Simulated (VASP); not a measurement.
The system is Ba3CaNi.

```
CELL_PARAMETERS angstrom
5.23007 0.00000 0.00000
0.00000 5.23007 0.00000
0.00000 0.00000 5.23007
ATOMIC_POSITIONS crystal
Ba 0.00000 0.50000 0.50000
Ba 0.50000 0.00000 0.50000
Ba 0.50000 0.50000 0.00000
Ca 0.50000 0.50000 0.50000
Ni 0.00000 0.00000 0.00000
```

| Property | Result |
| --- | --- |
| Program | VASP 6.6.1 |
| Task | relaxation of cell and atoms |
| Functional | PBE |
| Potentials or basis | VASP PAW PBE potentials, release 64 (Ba_sv, Ca_sv, Ni) |
| Cutoff | 600 eV |
| k mesh | 4 × 4 × 4 |
| Occupations | gaussian, width 0.1 eV |
| Spin | no spin polarisation |

At the start: pressure 21.9 GPa; volume 28.61 Å³/atom.

Question: How do energy, volume and symmetry change on relaxing?

Answer: Over 9 steps the energy falls by 19537.2 meV/atom and the volume is 56.89 Å³/atom (+98.8 %); space group Pm-3m (No. 221, to 0.1 Å) before and after.

Step by step:
| step | energy change (eV) | largest force (eV/Å) | pressure (GPa) | volume (Å³) |
| --- | --- | --- | --- | --- |
| 1 | 0.0000 | 0.0000 | 21.93 | 143.06 |
| 2 | -96.3518 | 0.0000 | -6.70 | 240.45 |
| 3 | -97.3114 | 0.0000 | 2.70 | 239.31 |
| 4 | -97.5491 | 0.0000 | 1.10 | 245.09 |
| 5 | -97.5524 | 0.0000 | 1.15 | 245.30 |
| 6 | -97.5739 | 0.0000 | 1.01 | 248.48 |
| 7 | -97.6256 | 0.0000 | 0.72 | 258.17 |
| 8 | -97.6799 | 0.0000 | 0.15 | 278.32 |
| 9 | -97.6858 | 0.0000 | 0.10 | 284.45 |

Final structure:
```xyz
5
Lattice="6.5766 0.0000 0.0000 0.0000 6.5766 0.0000 0.0000 0.0000 6.5766" Properties=species:S:1:pos:R:3 pbc="T T T"
Ba    6.5766    3.2883    3.2883
Ba    3.2883    0.0000    3.2883
Ba    3.2883    3.2883    0.0000
Ca    3.2883    3.2883    3.2883
Ni    0.0000    0.0000    0.0000
```

Caveat: the volume moved by over 15 % at a fixed basis, so the end points are rough.

Time and hardware: the PBE cell relaxation behind this (5 atoms in its input) took 31 min on one MPI rank of AMD EPYC 9R45 (Zen 5). Launch command: `mpirun -np 1 vasp_std > vasp.out`. The host was shared with other jobs.
